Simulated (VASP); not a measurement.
# WO (F-43m) in VASP: a series of runs

Runs on WO. Level: r2SCAN+U. Tasks: single point.

Everything below comes from runs of VASP 6.6.1. Logs are shortened: lines on timing, memory, paths and dates and some standing lists are left out, and cuts for length are marked.

## Step 1: The cell of the first run

The structure is cubic, space group F-43m (No. 216). Conventional cell: a = 4.563 Å, b = 4.563 Å, c = 4.563 Å, α = 90.00°, β = 90.00°, γ = 90.00°. W (site symmetry -43m) has 4 O at 1.98 Å within 2.6 Å. Within 2.6 Å of O (site symmetry -43m) lie 4 W at 1.98 Å.

## Step 2: Single point, r2SCAN+U, collinear spin

POSCAR reads:

```
WO
1.0
    0.0000000000      2.2814991064      2.2814991064
    2.2814991064      0.0000000000      2.2814991064
    4.5629982129      4.5629982129      0.0000000000
W O
2 2
Direct
    0.0000000000      1.0000000000      1.0000000000
    0.0000000000      1.0000000000      0.5000000000
    0.2500000000      0.2500000000      0.1250000000
    0.2500000000      0.2500000000      0.6250000000
```

INCAR.step1 reads:

```
SYSTEM = WO
PREC     = Accurate       ! precision mode
ENCUT    = 520            ! plane-wave cutoff, eV
ISMEAR   = 0              ! smearing method
SIGMA    = 0.02           ! smearing width, eV
LREAL    = .FALSE.        ! projectors in reciprocal space
LASPH    = .TRUE.         ! aspherical terms in the spheres
NELM     = 150            ! most SCF steps
ISPIN    = 2              ! spin polarisation
MAGMOM   = 1 -1 0 0       ! initial moments
LMAXMIX  = 4              ! l up to which the mixer works
LDAU     = .TRUE.         ! DFT+U
LDAUTYPE = 2            
LDAUL    = 2 -1           ! shell
LDAUU    = 6.2 0          ! U, eV
LDAUJ    = 0 0          
NBANDS   = 32             ! bands
GGA      = PE             ! functional
ALGO     = Normal         ! electronic algorithm
EDIFF    = 1E-4           ! SCF threshold, eV
LWAVE    = .TRUE.         ! write WAVECAR
LCHARG   = .FALSE.        ! write CHGCAR
```

INCAR.step2 reads:

```
SYSTEM = WO
PREC     = Accurate       ! precision mode
ENCUT    = 520            ! plane-wave cutoff, eV
EDIFF    = 1E-6           ! SCF threshold, eV
ISMEAR   = 0              ! smearing method
SIGMA    = 0.02           ! smearing width, eV
LREAL    = .FALSE.        ! projectors in reciprocal space
LASPH    = .TRUE.         ! aspherical terms in the spheres
NELM     = 150            ! most SCF steps
ALGO     = Normal         ! electronic algorithm
ISIF     = 2              ! what is computed and relaxed
LWAVE    = .FALSE.        ! write WAVECAR
LCHARG   = .TRUE.         ! write CHGCAR
ISPIN    = 2              ! spin polarisation
MAGMOM   = 1 -1 0 0       ! initial moments
LORBIT   = 11             ! projections on sites
LMAXMIX  = 4              ! l up to which the mixer works
LDAU     = .TRUE.         ! DFT+U
LDAUTYPE = 2            
LDAUL    = 2 -1           ! shell
LDAUU    = 6.2 0          ! U, eV
LDAUJ    = 0 0          
LDAUPRINT= 1            
METAGGA  = R2SCAN         ! meta-GGA
LMIXTAU  = .TRUE.       
LELF     = .TRUE.         ! ELF
LVHAR    = .TRUE.       
NBANDS   = 32             ! bands
ISTART   = 1
```

KPOINTS reads:

```
regular mesh
0
G
  10 10 5
  0 0 0
```

Potentials or basis: VASP PAW PBE potentials, release 64 (W_sv, O).

Run with:

```bash
> cat potpaw_PBE.64/W_sv/POTCAR potpaw_PBE.64/O/POTCAR > POTCAR
> cp INCAR.step1 INCAR
> mpirun -np 1 vasp_std > vasp.out
> cp INCAR.step2 INCAR
> mpirun -np 1 vasp_std > vasp.out
```

OUTCAR:

```text
SYSTEM = WO
   PREC = Accurate
   ENCUT = 520
   EDIFF = 1E-6
   ISMEAR = 0
   LREAL = .FALSE.
   LASPH = .TRUE.
   NELM = 150
   ISIF = 2
   ISPIN = 2
   LORBIT = 11
   METAGGA = R2SCAN
   ISTART = 1

 ion  position               nearest neighbor table
   1  0.000  0.000  0.000-   3 1.98   3 1.98   3 1.98   4 1.98   2 3.23   2 3.23   2 3.23   2 3.23
                             2 3.23   2 3.23
   2  0.000  0.000  0.500-   4 1.98   4 1.98   4 1.98   3 1.98   1 3.23   1 3.23   1 3.23   1 3.23
                             1 3.23   1 3.23
   3  0.250  0.250  0.125-   1 1.98   1 1.98   1 1.98   2 1.98
   4  0.250  0.250  0.625-   2 1.98   2 1.98   2 1.98   1 1.98

  LATTYP: Found a trigonal (rhomboedric) cell.
 ALAT       =     5.5885086594
 COS(alpha) =     0.8333333333

  Lattice vectors:

 A1 = (   4.5629982129,   2.2814991065,  -2.2814991064)
 A2 = (   2.2814991065,   2.2814991065,  -4.5629982128)
 A3 = (   2.2814991065,   4.5629982129,  -2.2814991064)

Analysis of symmetry for initial positions (statically):
=====================================================================
 Subroutine PRICEL returns following result:

  LATTYP: Found a face centered cubic cell.
 ALAT       =     4.5629982128
[... 12 lines left out ...]
 Subroutine GETGRP returns: Found  6 space group operations
 (whereof  6 operations were pure point group operations)
 out of a pool of 12 trial point group operations.

The static configuration has the point symmetry C_3v.

Analysis of symmetry for dynamics (positions and initial velocities):
=====================================================================
 Subroutine PRICEL returns following result:

  LATTYP: Found a face centered cubic cell.
 ALAT       =     4.5629982128
[... 12 lines left out ...]
 Subroutine GETGRP returns: Found  6 space group operations
 (whereof  6 operations were pure point group operations)
 out of a pool of 12 trial point group operations.

The dynamic configuration has the point symmetry C_3v.

Analysis of structural, dynamic, and magnetic symmetry:
=====================================================================
 Subroutine PRICEL returns following result:

  LATTYP: Found a face centered cubic cell.
 ALAT       =     4.5629982128
[... 12 lines left out ...]
 Subroutine GETGRP returns: Found  6 space group operations
 (whereof  6 operations were pure point group operations)
 out of a pool of 12 trial point group operations.

[... 223 lines left out ...]
  o =  0.2948  v =  0.0000  0.0000  0.0000  0.0000  0.0000  0.0000  0.7071  0.0000 -0.7071 -0.0001      0.0000  0.0000  0.0000  0.0000  0.0000  0.0000  0.0000  0.0000  0.0000  0.0000
  o =  0.2948  v =  0.0000  0.0000  0.0000  0.0000  0.0000  0.8165  0.4082  0.0001  0.4083  0.0000      0.0000  0.0000  0.0000  0.0000  0.0000  0.0000  0.0000  0.0000  0.0000  0.0000
  o =  0.2959  v =  0.0000  0.0000  0.0000  0.0000  0.0000 -0.5774  0.5774  0.0000  0.5774  0.0000      0.0000  0.0000  0.0000  0.0000  0.0000  0.0000  0.0000  0.0000  0.0000  0.0000
  o =  0.8103  v =  0.0000  0.0000  0.0000  0.0000  0.0000  0.0000  0.0000 -1.0000  0.0000  0.0000      0.0000  0.0000  0.0000  0.0000  0.0000  0.0000  0.0000  0.0000  0.0000  0.0000
  o =  0.8103  v =  0.0000  0.0000  0.0000  0.0000  0.0000 -0.0000  0.0000  0.0000 -0.0000  1.0000      0.0000  0.0000  0.0000  0.0000  0.0000  0.0000  0.0000  0.0000  0.0000  0.0000

 number of electron      40.0000013 magnetization       0.0000000

 Free energy of the ion-electron system (eV)
  ---------------------------------------------------
  ext. energy  EPLUGINS =         0.00000000
  ---------------------------------------------------
  free energy    TOTEN  =      -104.37867153 eV

  energy without entropy =     -104.37867153  energy(sigma->0) =     -104.37867153

 E-fermi :  10.7254     XC(G=0): -13.6443

 val. band max:       10.4496560792   @ k =   0.3000   0.3000   0.2000
 cond. band min:      11.5120151202   @ k =  -0.2000   0.2000   0.0000
 fundamental gap:      1.0623590410
 Fermi energy:        10.7254471942

 spin component 1

 k-point     1 :       0.0000    0.0000    0.0000
  band No.  band energies     occupation
      1     -67.3981      1.00000
      2     -66.4651      1.00000
      3     -31.3370      1.00000
      4     -31.0850      1.00000
      5     -31.0848      1.00000
      6     -29.9002      1.00000
[... 1673 lines left out ...]
     31      24.2882      0.00000
     32      24.6133      0.00000

 [... further k-points ...]

------------------------ aborting loop because EDIFF is reached ----------------------------------------

  FORCE on cell =-STRESS in cart. coord.  units (eV):
  Direction    XX          YY          ZZ          XY          YZ          ZX
  --------------------------------------------------------------------------------------
  -------------------------------------------------------------------------------------
  Total       16.6939023     16.6939023     16.6939023     -0.0842721      0.0842721      0.0842721
  in kB      563.0507603    563.0507603    563.0507603     -2.8423248      2.8423248      2.8423248
  external PRESSURE =     563.0507603 kB  Pullay stress =       0.0000000 kB

 VOLUME and BASIS-vectors are now :
 -----------------------------------------------------------------------------
  energy-cutoff  :      520.00
  volume of cell :       47.50
      direct lattice vectors                 reciprocal lattice vectors
     0.000000000  2.281499106  2.281499106    -0.219154151  0.219154151  0.219154151
     2.281499106  0.000000000  2.281499106     0.219154151 -0.219154151  0.219154151
     4.562998213  4.562998213  0.000000000     0.109577076  0.109577076 -0.109577076

 POSITION                                       TOTAL-FORCE (eV/Angst)
 -----------------------------------------------------------------------------------
      0.00000      0.00000      0.00000         0.317940      0.317940     -0.317940
      2.28150      2.28150      0.00000         0.317940      0.317940     -0.317940
      1.14075      1.14075      1.14075        -0.317940     -0.317940      0.317940
      3.42225      3.42225      1.14075        -0.317940     -0.317940      0.317940
 -----------------------------------------------------------------------------------
    total drift:                               -0.000274     -0.000274      0.000276

  FREE ENERGIE OF THE ION-ELECTRON SYSTEM (eV)
  ---------------------------------------------------
  free  energy   TOTEN  =      -104.3786715279 eV

  energy  without entropy=     -104.3786715279  energy(sigma->0) =     -104.37867153

 total charge

# of ion       s       p       d       tot
------------------------------------------
    1        2.302   6.354   3.267  11.924
    2        2.302   6.354   3.267  11.924
    3        1.587   3.682   0.000   5.269
    4        1.587   3.682   0.000   5.269
--------------------------------------------------
tot          7.778  20.073   6.534  34.386

 magnetization (x)

# of ion       s       p       d       tot
------------------------------------------
    1        0.030   0.022   1.681   1.733
    2       -0.030  -0.022  -1.681  -1.733
    3        0.002   0.039   0.000   0.041
    4       -0.002  -0.039   0.000  -0.041
--------------------------------------------------
tot          0.000   0.000  -0.000  -0.000
```

Run time: 5.1 min. Hardware: 1 thread of Intel Xeon Platinum 8488C (Sapphire Rapids), shared host; peak memory 0.28 GiB.

Results:

| Property | Result |
| --- | --- |
| Free energy | -104.3787 eV |
| Pressure | 56.3 GPa |
| Band gap on the k mesh | 1.06 eV |
| Net moment | 0.00 μB per cell |
| Site moments | W +1.73, -1.73; O +0.04, -0.04 μB |
| Valence electrons inside the program's atomic spheres | W 11.92; O 5.27 |

Eigenvalues of the final occupation matrices:
```csv
site,spin,trace,eigenvalues
site 1 d,1,2.51,0.29 0.29 0.30 0.81 0.81
site 1 d,2,0.81,0.05 0.05 0.23 0.23 0.24
site 2 d,1,0.81,0.05 0.05 0.23 0.23 0.24
site 2 d,2,2.51,0.29 0.29 0.30 0.81 0.81
```

Caveat: the cell stands under pressure; the PAW data sets were made with another functional, which shifts forces and pressure a little; spin-orbit coupling is left out, which moves the levels of the heavy elements. A k mesh can miss the band edges.

## Step 3: Single point, r2SCAN+U, collinear spin

This run uses another cell than the first one, of 13.26 Å³/atom.

POSCAR reads:

```
WO
1.0
    0.0000000000      2.3667073723      2.3667073723
    2.3667073723      0.0000000000      2.3667073723
    4.7334147446      4.7334147446      0.0000000000
W O
2 2
Direct
    0.0000000000      1.0000000000      1.0000000000
    0.0000000000      1.0000000000      0.5000000000
    0.2500000000      0.2500000000      0.1250000000
    0.2500000000      0.2500000000      0.6250000000
```

INCAR.step1 reads:

```
PREC = Accurate
ENCUT = 520
ISMEAR = 0
SIGMA = 0.02
LREAL = F
LASPH = T
NELM = 150
ISPIN = 2
MAGMOM = 1 -1 0 0
LMAXMIX = 4
LDAU = T
LDAUTYPE = 2
LDAUL = 2 -1
LDAUU = 6.2 0
LDAUJ = 0 0
NBANDS = 32
GGA = PE
ALGO = Normal
EDIFF = 1E-4
LWAVE = T
LCHARG = F
```

INCAR.step2 reads:

```
PREC = Accurate
ENCUT = 520
EDIFF = 1E-6
ISMEAR = 0
SIGMA = 0.02
LREAL = F
LASPH = T
NELM = 150
ALGO = Normal
ISIF = 2
LWAVE = F
LCHARG = F
ISPIN = 2
MAGMOM = 1 -1 0 0
LORBIT = 11
LMAXMIX = 4
LDAU = T
LDAUTYPE = 2
LDAUL = 2 -1
LDAUU = 6.2 0
LDAUJ = 0 0
LDAUPRINT = 1
METAGGA = R2SCAN
LMIXTAU = T
NBANDS = 32
ISTART = 1
```

KPOINTS reads:

```
regular mesh
0
Gamma
  10 10 5
```

Potentials or basis: VASP PAW PBE potentials, release 64 (W_sv, O).

Run with:

```bash
> cat potpaw_PBE.64/W_sv/POTCAR potpaw_PBE.64/O/POTCAR > POTCAR
> cp INCAR.step1 INCAR
> mpirun -np 1 vasp_std > vasp.out
> cp INCAR.step2 INCAR
> mpirun -np 1 vasp_std > vasp.out
```

It took 9.3 min on 1 thread of Intel Xeon Platinum 8488C (Sapphire Rapids), shared host; peak memory 0.33 GiB.

Results (log left out):

```
Free energy                                           : -105.6141 eV
Pressure                                              : 18.3 GPa
Band gap on the k mesh                                : 1.23 eV
Net moment                                            : 0.00 μB per cell
Site moments                                          : W +1.83, -1.83; O +0.03, -0.03 μB
Valence electrons inside the program's atomic spheres : W 11.69; O 5.18
```

Levels at points of the mesh, in eV from the valence-band top:
Spin up:
```csv
k point,band 18,band 19,band 20,band 21,band 22,band 23
"(0.00, 0.00, 0.00)",-3.30,-3.07,-0.32,3.27,3.27,3.41
"(0.50, 0.00, 0.00)",-2.67,-2.32,-0.30,2.68,2.80,3.01
```
Spin down:
```
           k point  band 17  band 18  band 19  band 20  band 21  band 22  band 23  band 24
(0.00, 0.00, 0.00)    -3.30    -3.30    -3.07    -0.32     3.27     3.27     3.41     3.61
(0.50, 0.00, 0.00)    -2.75    -2.67    -2.32    -0.30     2.68     2.80     3.01     3.37
```

Eigenvalues of the final occupation matrices:
| site | spin | trace | eigenvalues |
| --- | --- | --- | --- |
| site 1 d | 1 | 2.48 | 0.27 0.27 0.29 0.82 0.82 |
| site 1 d | 2 | 0.69 | 0.04 0.04 0.20 0.20 0.21 |
| site 2 d | 1 | 0.69 | 0.04 0.04 0.20 0.20 0.21 |
| site 2 d | 2 | 2.48 | 0.27 0.27 0.29 0.82 0.82 |

Caveat: the cell stands under pressure; the PAW data sets were made with another functional, which shifts forces and pressure a little; spin-orbit coupling is left out, which moves the levels of the heavy elements.
